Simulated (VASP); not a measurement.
# MgPtS3 (Pm-3m) in VASP: a series of runs

The runs below take MgPtS3 through single point, with PBE.

Program: VASP 6.6.1. These are calculated values, not measurements. Logs are shortened: lines on timing, memory, paths and dates and some standing lists are left out, and cuts for length are marked.

**1. The cell of the first run**

It takes space group Pm-3m (No. 221, cubic). The conventional cell has a = 4.680 Å, b = 4.680 Å, c = 4.680 Å, α = 90.00°, β = 90.00°, γ = 90.00°. Mg (site symmetry m-3m) has 6 S at 2.34 Å within 3.1 Å. Pt (site symmetry m-3m) has 12 S at 3.31 Å and 8 Mg at 4.05 Å within 4.4 Å. Within 3.1 Å of S (site symmetry 4/mmm) lie 2 Mg at 2.34 Å.

**2. Single point, PBE**

The input, INCAR:

```
SYSTEM = MgPtS3
  PREC = Accurate
  ENCUT = 600
  EDIFF = 1E-6
  ISMEAR = 0
  SIGMA = 0.15
  LREAL = .FALSE.
  LASPH = .TRUE.
  NELM = 120
  ALGO = Normal
  ISIF = 2
  LWAVE = .FALSE.
  LCHARG = .FALSE.
  GGA = PE
  NBANDS = 23
  GGA_COMPAT = .FALSE.
```

The input, KPOINTS:

```
regular mesh
0
G
  3 3 3
  0 0 0
```

The input, POSCAR:

```
MgPtS3
1.0
    4.6799109200      0.0000000000      0.0000000000
    0.0000000000      4.6799109200      0.0000000000
    0.0000000000      0.0000000000      4.6799109200
Mg Pt S
1 1 3
Direct
    0.5000000000      0.5000000000      0.5000000000
    0.0000000000      0.0000000000      0.0000000000
    0.0000000000      0.5000000000      0.5000000000
    0.5000000000      0.0000000000      0.5000000000
    0.5000000000      0.5000000000      0.0000000000
```

Potentials or basis: VASP PAW PBE potentials, release 64 (Mg, Pt, S).

Command:

```console
$ cat potpaw_PBE.64/Mg/POTCAR potpaw_PBE.64/Pt/POTCAR potpaw_PBE.64/S/POTCAR > POTCAR
$ mpirun -np 1 vasp_std > vasp.out
```

OUTCAR:

```text
SYSTEM = MgPtS3
   PREC = Accurate
   ENCUT = 600
   EDIFF = 1E-6
   ISMEAR = 0
   LREAL = .FALSE.
   LASPH = .TRUE.
   NELM = 120
   ISIF = 2
   GGA = PE

 ion  position               nearest neighbor table
   1  0.500  0.500  0.500-   3 2.34   4 2.34   5 2.34   5 2.34   4 2.34   3 2.34
   2  0.000  0.000  0.000-
   3  0.000  0.500  0.500-   1 2.34   1 2.34
   4  0.500  0.000  0.500-   1 2.34   1 2.34
   5  0.500  0.500  0.000-   1 2.34   1 2.34

  LATTYP: Found a simple cubic cell.
 ALAT       =     4.6799109200

  Lattice vectors:

 A1 = (   4.6799109200,   0.0000000000,   0.0000000000)
 A2 = (   0.0000000000,   4.6799109200,   0.0000000000)
 A3 = (   0.0000000000,   0.0000000000,   4.6799109200)

Analysis of symmetry for initial positions (statically):
=====================================================================
 Subroutine PRICEL returns:
 Original cell was already a primitive cell.

 Routine SETGRP: Setting up the symmetry group for a
 simple cubic supercell.

 Subroutine GETGRP returns: Found 48 space group operations
 (whereof 48 operations were pure point group operations)
 out of a pool of 48 trial point group operations.

The static configuration has the point symmetry O_h .

Analysis of symmetry for dynamics (positions and initial velocities):
=====================================================================
 Subroutine PRICEL returns:
 Original cell was already a primitive cell.

 Routine SETGRP: Setting up the symmetry group for a
 simple cubic supercell.

 Subroutine GETGRP returns: Found 48 space group operations
 (whereof 48 operations were pure point group operations)
 out of a pool of 48 trial point group operations.

The dynamic configuration has the point symmetry O_h .

 Subroutine INISYM returns: Found 48 space group operations
 (whereof 48 operations are pure point group operations),
 and found     1 'primitive' translations

----------------------------------------------------------------------------------------

                                     Primitive cell

  volume of cell :     102.4974

  direct lattice vectors                    reciprocal lattice vectors
     4.679910920  0.000000000  0.000000000     0.213679281  0.000000000  0.000000000
     0.000000000  4.679910920  0.000000000     0.000000000  0.213679281  0.000000000
     0.000000000  0.000000000  4.679910920     0.000000000  0.000000000  0.213679281

  length of vectors
     4.679910920  4.679910920  4.679910920     0.213679281  0.213679281  0.213679281

  position of ions in fractional coordinates (direct lattice)
     0.500000000  0.500000000  0.500000000
     0.000000000  0.000000000  0.000000000
     0.000000000  0.500000000  0.500000000
     0.500000000  0.000000000  0.500000000
     0.500000000  0.500000000  0.000000000

  ion indices of the primitive-cell ions
   primitive index   ion index
                 1           1
                 2           2
                 3           3
                 4           4
                 5           5

----------------------------------------------------------------------------------------

 KPOINTS: regular mesh

Automatic generation of k-mesh.
 Grid dimensions read from file:
 generate k-points for:    3    3    3

 Generating k-lattice:

  Cartesian coordinates                     Fractional coordinates (reciprocal lattice)
     0.071226427  0.000000000  0.000000000     0.333333333  0.000000000  0.000000000
     0.000000000  0.071226427  0.000000000     0.000000000  0.333333333  0.000000000
     0.000000000  0.000000000  0.071226427     0.000000000  0.000000000  0.333333333

  Length of vectors
     0.071226427  0.071226427  0.071226427

  Shift w.r.t. Gamma in fractional coordinates (k-lattice)
     0.000000000  0.000000000  0.000000000

 Subroutine IBZKPT returns following result:
 ===========================================

 Found      4 irreducible k-points:

 Following reciprocal coordinates:
            Coordinates               Weight
  0.000000  0.000000  0.000000      1.000000
  0.333333  0.000000  0.000000      6.000000
  0.333333  0.333333  0.000000     12.000000
  0.333333  0.333333  0.333333      8.000000
   k-points           NKPTS =      4   k-points in BZ     NKDIM =      4   number of bands    NBANDS=     23
   number of dos      NEDOS =    301   number of ions     NIONS =      5
   total plane-waves  NPLWV =  64000
   dimension x,y,z NGX =    40 NGY =   40 NGZ =   40
   dimension x,y,z NGXF=    80 NGYF=   80 NGZF=   80
   ions per type =               1   1   3
   NGX,Y,Z   is equivalent  to a cutoff of  14.21, 14.21, 14.21 a.u.
   NGXF,Y,Z  is equivalent  to a cutoff of  28.42, 28.42, 28.42 a.u.
 SYSTEM =  MgPtS3
   PREC   = accura    normal or accurate (medium, high low for compatibility)
   ISTART =      0    job   : 0-new  1-cont  2-samecut
   ICHARG =      2    charge: 1-file 2-atom 10-const
   ISPIN  =      1    spin polarized calculation?
   LNONCOLLINEAR =      F non collinear calculations
   LSORBIT =      F    spin-orbit coupling
   LASPH  =      T    aspherical Exc in radial PAW
   ENCUT  =  600.0 eV  44.10 Ry    6.64 a.u.   9.35  9.35  9.35*2*pi/ulx,y,z
   NELM   =    120;   NELMIN=  2; NELMDL= -5     # of ELM steps
   EDIFF  = 0.1E-05   stopping-criterion for ELM
   LREAL  =      F    real-space projection
   EDIFFG = 0.1E-04   stopping-criterion for IOM
   NSW    =      0    number of steps for IOM
   IBRION =     -1    ionic relax: 0-MD 1-quasi-New 2-CG
   NFREE  =      0    steps in history (QN), initial steepest desc. (CG)
   ISIF   =      2    stress and relaxation
   ISYM   =      2    0-nonsym 1-usesym 2-fastsym
   POTIM  = 0.5000    time-step for ionic-motion
   TEBEG  =    0.0;   TEEND  =   0.0 temperature during run
   PSTRESS=    0.0 pullay stress
   NELECT =      30.0000    total number of electrons
   NUPDOWN=      -1.0000    fix difference up-down
   EMIN   =  10.00;   EMAX   =-10.00  energy-range for DOS
   EFERMI =   0.00;   METHOD = LEGACY
   ISMEAR =     0;   SIGMA  =   0.15  broadening in eV -4-tet -1-fermi 0-gaus
   EFERMI_NEDOS =   21; number of points for ismear=-14 and -15
   IALGO  =     38    algorithm
   IMIX   =      4    mixing-type and parameters
     AMIX     =   0.40;   BMIX     =  1.00
     AMIX_MAG =   1.60;   BMIX_MAG =  1.00
  volume/ion in A,a.u.               =      20.50       138.34
  Fermi-wavevector in a.u.,A,eV,Ry     =   1.086954  2.054044 16.074849  1.181468
  Thomas-Fermi vector in A             =   2.223102
   LORBIT       =      0    0 simple, 1 ext, 2 COOP (PROOUT), +10 PAW based schemes
   GGA     = PE    functional components
   LHFCALC =     F    Hartree Fock is set to
   AEXX    =    0.0000 exact exchange contribution
   IVDW    =     0    specifies the selected vdW correction
   LEPSILON=     F    determine dielectric tensor
   LRPA    =     F    only Hartree local field effects (RPA)
 non-spin polarized calculation
 Gauss-broadening in eV      SIGMA  =   0.15
  energy-cutoff  :      600.00
  volume of cell :      102.50
 maximum number of plane-waves:      3431
 NGX is ok and might be reduce to    40
   NGX = 19   NGY = 19   NGZ = 19

 number of electron      30.0000001 magnetization

 Free energy of the ion-electron system (eV)
  ---------------------------------------------------
  ext. energy  EPLUGINS =         0.00000000
  ---------------------------------------------------
  free energy    TOTEN  =       -16.31342294 eV

  energy without entropy =      -16.23409746  energy(sigma->0) =      -16.27376020

 E-fermi :   3.7192     XC(G=0):  -9.8733

 val. band max:        3.6766708392   @ k =   0.3333   0.3333   0.0000
 cond. band min:       3.7647305900   @ k =   0.3333   0.0000   0.0000
 fundamental gap:      0.0880597508
 Fermi energy:         3.7192318516

 k-point     1 :       0.0000    0.0000    0.0000
  band No.  band energies     occupation
      1      -9.6502      2.00000
      2      -7.4907      2.00000
      3      -7.4907      2.00000
      4      -0.3698      2.00000
      5      -0.3698      2.00000
      6      -0.3698      2.00000
[... 15 lines left out ...]
     22      10.4738      0.00000
     23      11.5639      0.00000

 k-point     2 :       0.3333    0.0000    0.0000
  band No.  band energies     occupation
      1      -9.2622      2.00000
      2      -8.0276      2.00000
      3      -7.4527      2.00000
      4      -0.1457      2.00000
      5      -0.1457      2.00000
      6       0.0554      2.00000
[... 15 lines left out ...]
     22      10.9583      0.00000
     23      10.9583      0.00000

 k-point     3 :       0.3333    0.3333    0.0000
  band No.  band energies     occupation
      1      -8.9020      2.00000
      2      -8.0494      2.00000
      3      -7.8015      2.00000
      4      -0.7137      2.00000
      5      -0.0418      2.00000
      6       0.2344      2.00000
[... 15 lines left out ...]
     22      11.0137      0.00000
     23      12.3416      0.00000

 k-point     4 :       0.3333    0.3333    0.3333
  band No.  band energies     occupation
      1      -8.6098      2.00000
      2      -8.0099      2.00000
      3      -8.0099      2.00000
      4      -1.5589      2.00000
      5      -0.0669      2.00000
      6       0.3135      2.00000
[... 15 lines left out ...]
     22      11.6062      0.00000
     23      12.1396      0.00000

------------------------ aborting loop because EDIFF is reached ----------------------------------------

  FORCE on cell =-STRESS in cart. coord.  units (eV):
  Direction    XX          YY          ZZ          XY          YZ          ZX
  --------------------------------------------------------------------------------------
  -------------------------------------------------------------------------------------
  Total       -0.2411708     -0.2411708     -0.2411708      0.0000000     -0.0000000     -0.0000000
  in kB       -3.7698373     -3.7698373     -3.7698373      0.0000000     -0.0000000     -0.0000000
  external PRESSURE =      -3.7698373 kB  Pullay stress =       0.0000000 kB

 VOLUME and BASIS-vectors are now :
 -----------------------------------------------------------------------------
  energy-cutoff  :      600.00
  volume of cell :      102.50
      direct lattice vectors                 reciprocal lattice vectors
     4.679910920  0.000000000  0.000000000     0.213679281  0.000000000  0.000000000
     0.000000000  4.679910920  0.000000000     0.000000000  0.213679281  0.000000000
     0.000000000  0.000000000  4.679910920     0.000000000  0.000000000  0.213679281

 POSITION                                       TOTAL-FORCE (eV/Angst)
 -----------------------------------------------------------------------------------
      2.33996      2.33996      2.33996         0.000000      0.000000      0.000000
      0.00000      0.00000      0.00000         0.000000      0.000000      0.000000
      0.00000      2.33996      2.33996         0.000000      0.000000      0.000000
      2.33996      0.00000      2.33996         0.000000      0.000000      0.000000
      2.33996      2.33996      0.00000         0.000000      0.000000      0.000000
 -----------------------------------------------------------------------------------
    total drift:                                0.000000     -0.000000     -0.000000

  FREE ENERGIE OF THE ION-ELECTRON SYSTEM (eV)
  ---------------------------------------------------
  free  energy   TOTEN  =       -16.3134229424 eV

  energy  without entropy=      -16.2340974596  energy(sigma->0) =      -16.27376020
```

It took 14 s on 1 thread of AMD EPYC 9R45 (Zen 5), shared host; peak memory 0.21 GiB.

What came out:

```yaml
Free_energy: -16.3134 eV
Pressure: -0.4 GPa
Band_gap_on_the_k_mesh: zero (band 15 reaches 3.83 eV, above the bottom of band 16 at 3.56 eV)
```

Caveat: the k points lie up to 0.45 Å⁻¹ apart; spin-orbit coupling is left out, which moves the levels of the heavy elements.

**3. Single point, PBE**

This run uses another cell than the first one, of 21.51 Å³/atom, 1.049 times its volume.

The input, INCAR:

```
SYSTEM = MgPtS3
PREC = Accurate ; ENCUT = 600
EDIFF = 1E-6 ; ISMEAR = 0
SIGMA = 0.15 ; LREAL = .FALSE.
LASPH = .TRUE. ; NELM = 120
ALGO = Normal ; ISIF = 2
LWAVE = .FALSE. ; LCHARG = .FALSE.
GGA = PE ; NBANDS = 23
GGA_COMPAT = .FALSE.
```

The input, KPOINTS:

```
Automatic mesh
0
G
  3 3 3
  0 0 0
```

The input, POSCAR:

```
MgPtS3
1.0
    4.7557337715      0.0000000000      0.0000000000
    0.0000000000      4.7557337715      0.0000000000
    0.0000000000      0.0000000000      4.7557337715
Mg Pt S
1 1 3
Direct
    0.5000000000      0.5000000000      0.5000000000
    0.0000000000      0.0000000000      0.0000000000
    0.5000000000      0.0000000000      0.0000000000
    0.0000000000      0.5000000000      0.0000000000
    0.0000000000      0.0000000000      0.5000000000
```

Potentials or basis: VASP PAW PBE potentials, release 64 (Mg, Pt, S).

Command:

```console
$ cat potpaw_PBE.64/Mg/POTCAR potpaw_PBE.64/Pt/POTCAR potpaw_PBE.64/S/POTCAR > POTCAR
$ mpirun -np 1 vasp_std > vasp.out
```

It took 12 s on 1 thread of AMD EPYC 9R45 (Zen 5), shared host; peak memory 0.21 GiB.

It converged, with:

| Item | Value |
| --- | --- |
| Free energy | -19.0604 eV |
| Pressure | -0.1 GPa |
| Band gap on the k mesh | zero (band 15 reaches 4.04 eV, above the bottom of band 16 at 3.51 eV) |

Levels at points of the mesh, in eV from the Fermi level:
| k point | band 14 | band 15 | band 16 | band 17 | band 18 | band 19 |
| --- | --- | --- | --- | --- | --- | --- |
| (0.00, 0.00, 0.00) | -0.87 | -0.42 | -0.42 | -0.42 | -0.23 | 3.17 |

Caveat: the k points lie up to 0.44 Å⁻¹ apart; spin-orbit coupling is left out, which moves the levels of the heavy elements.

**4. Single point, PBE**

This run uses another cell than the first one, of 21.44 Å³/atom, 1.046 times its volume.

The input, INCAR:

```
SYSTEM = MgPtS3
ALGO = Normal
EDIFF = 1E-6
ENCUT = 600
GGA = PE
GGA_COMPAT = .False.
ISIF = 2
ISMEAR = 0
LASPH = .True.
LCHARG = .False.
LREAL = .False.
LWAVE = .False.
NBANDS = 23
NELM = 120
PREC = Accurate
SIGMA = 0.15
```

The input, KPOINTS:

```
k-points
0
Gamma
  3 3 3
  0 0 0
```

The input, POSCAR:

```
MgPtS3
1.0
    4.7505465214      0.0000000000      0.0000000000
    0.0000000000      4.7505465214      0.0000000000
    0.0000000000      0.0000000000      4.7505465214
Mg Pt S
1 1 3
Direct
    0.0000000000      0.0000000000      0.0000000000
    0.5000000000      0.5000000000      0.5000000000
    0.0000000000      0.5000000000      0.5000000000
    0.5000000000      0.0000000000      0.5000000000
    0.5000000000      0.5000000000      0.0000000000
```

Potentials or basis: VASP PAW PBE potentials, release 64 (Mg, Pt, S).

Command:

```console
$ cat potpaw_PBE.64/Mg/POTCAR potpaw_PBE.64/Pt/POTCAR potpaw_PBE.64/S/POTCAR > POTCAR
$ mpirun -np 1 vasp_std > vasp.out
```

OUTCAR:

```text
SYSTEM = MgPtS3
   EDIFF = 1E-6
   ENCUT = 600
   GGA = PE
   ISIF = 2
   ISMEAR = 0
   LASPH = .True.
   LREAL = .False.
   NELM = 120
   PREC = Accurate

 ion  position               nearest neighbor table
   1  0.000  0.000  0.000-
   2  0.500  0.500  0.500-   3 2.38   4 2.38   5 2.38   5 2.38   4 2.38   3 2.38
   3  0.000  0.500  0.500-   2 2.38   2 2.38
   4  0.500  0.000  0.500-   2 2.38   2 2.38
[... 284 lines left out ...]
  FORCE on cell =-STRESS in cart. coord.  units (eV):
  Direction    XX          YY          ZZ          XY          YZ          ZX
  --------------------------------------------------------------------------------------
  -------------------------------------------------------------------------------------
  Total        0.1055236      0.1055236      0.1055236      0.0000000      0.0000000      0.0000000
  in kB        1.5769912      1.5769912      1.5769912      0.0000000      0.0000000      0.0000000
  external PRESSURE =       1.5769912 kB  Pullay stress =       0.0000000 kB

 VOLUME and BASIS-vectors are now :
 -----------------------------------------------------------------------------
  energy-cutoff  :      600.00
  volume of cell :      107.21
      direct lattice vectors                 reciprocal lattice vectors
     4.750546521  0.000000000  0.000000000     0.210502096  0.000000000  0.000000000
     0.000000000  4.750546521  0.000000000     0.000000000  0.210502096  0.000000000
     0.000000000  0.000000000  4.750546521     0.000000000  0.000000000  0.210502096

 POSITION                                       TOTAL-FORCE (eV/Angst)
 -----------------------------------------------------------------------------------
      0.00000      0.00000      0.00000         0.000000      0.000000      0.000000
      2.37527      2.37527      2.37527         0.000000      0.000000      0.000000
      0.00000      2.37527      2.37527         0.000000      0.000000      0.000000
      2.37527      0.00000      2.37527         0.000000      0.000000      0.000000
      2.37527      2.37527      0.00000         0.000000      0.000000      0.000000
 -----------------------------------------------------------------------------------
    total drift:                                0.000000     -0.000000     -0.000000

  FREE ENERGIE OF THE ION-ELECTRON SYSTEM (eV)
  ---------------------------------------------------
  free  energy   TOTEN  =       -19.0603186191 eV

  energy  without entropy=      -18.9097625548  energy(sigma->0) =      -18.98504059
```

OSZICAR:

```text
N       E                     dE             d eps       ncg     rms          rms(c)
DAV:   1     0.166138329422E+03    0.16614E+03   -0.14165E+04   184   0.127E+03
DAV:   2    -0.100165281942E+02   -0.17615E+03   -0.16584E+03   235   0.220E+02
DAV:   3    -0.213531670522E+02   -0.11337E+02   -0.11080E+02   240   0.561E+01
DAV:   4    -0.215382277308E+02   -0.18506E+00   -0.18476E+00   219   0.827E+00
DAV:   5    -0.215421989910E+02   -0.39713E-02   -0.39708E-02   240   0.121E+00    0.205E+01
DAV:   6    -0.204354358185E+02    0.11068E+01   -0.24966E+01   184   0.255E+01    0.201E+01
DAV:   7    -0.191465988797E+02    0.12888E+01   -0.31278E+00   191   0.156E+01    0.767E+00
DAV:   8    -0.190847922778E+02    0.61807E-01   -0.38569E-01   240   0.337E+00    0.299E+00
DAV:   9    -0.190612052098E+02    0.23587E-01   -0.54565E-02   198   0.199E+00    0.739E-01
DAV:  10    -0.190606361704E+02    0.56904E-03   -0.34793E-03   205   0.495E-01    0.224E-01
DAV:  11    -0.190603414625E+02    0.29471E-03   -0.16698E-03   240   0.329E-01    0.103E-01
DAV:  12    -0.190603190597E+02    0.22403E-04   -0.10999E-04   219   0.833E-02    0.320E-02
DAV:  13    -0.190603186237E+02    0.43604E-06   -0.17204E-05   226   0.281E-02    0.611E-03
DAV:  14    -0.190603186191E+02    0.45616E-08   -0.60537E-07   113   0.504E-03
   1 F= -.19060319E+02 E0= -.18985041E+02  d E =-.150556E+00
```

It took 12 s on 1 thread of AMD EPYC 9R45 (Zen 5), shared host; peak memory 0.21 GiB.

Results:

```
Free energy            : -19.0603 eV
Pressure               : 0.2 GPa
Band gap on the k mesh : zero (band 15 reaches 4.07 eV, above the bottom of band 16 at 3.54 eV)
```

Levels at points of the mesh, in eV from the Fermi level:
```tsv
k point	band 13	band 14	band 15	band 16	band 17	band 18	band 19	band 20
(0.00, 0.00, 0.00)	-0.87	-0.87	-0.42	-0.42	-0.42	-0.23	3.19	5.77
```

Caveat: the k points lie up to 0.44 Å⁻¹ apart; spin-orbit coupling is left out, which moves the levels of the heavy elements.

**5. The runs side by side**

```tsv
cell	gap on the mesh (eV)	pressure (GPa)
a = 4.680 Å, 5 atoms	none	-0.4
a = 4.756 Å, 5 atoms	none	-0.1
a = 4.751 Å, 5 atoms	none	0.2
```

Alike in all rows: task single point; level PBE; potentials or basis VASP PAW PBE potentials, release 64 (Mg, Pt, S); no spin polarisation; k mesh 3 × 3 × 3; cutoff (eV) 600; smearing gaussian 0.15 eV.

Caveats: all runs use coarse meshes; spin-orbit coupling is left out, which moves the levels of the heavy elements.

Total energies depend on the potentials used, so only differences within one code and one set of settings carry meaning.
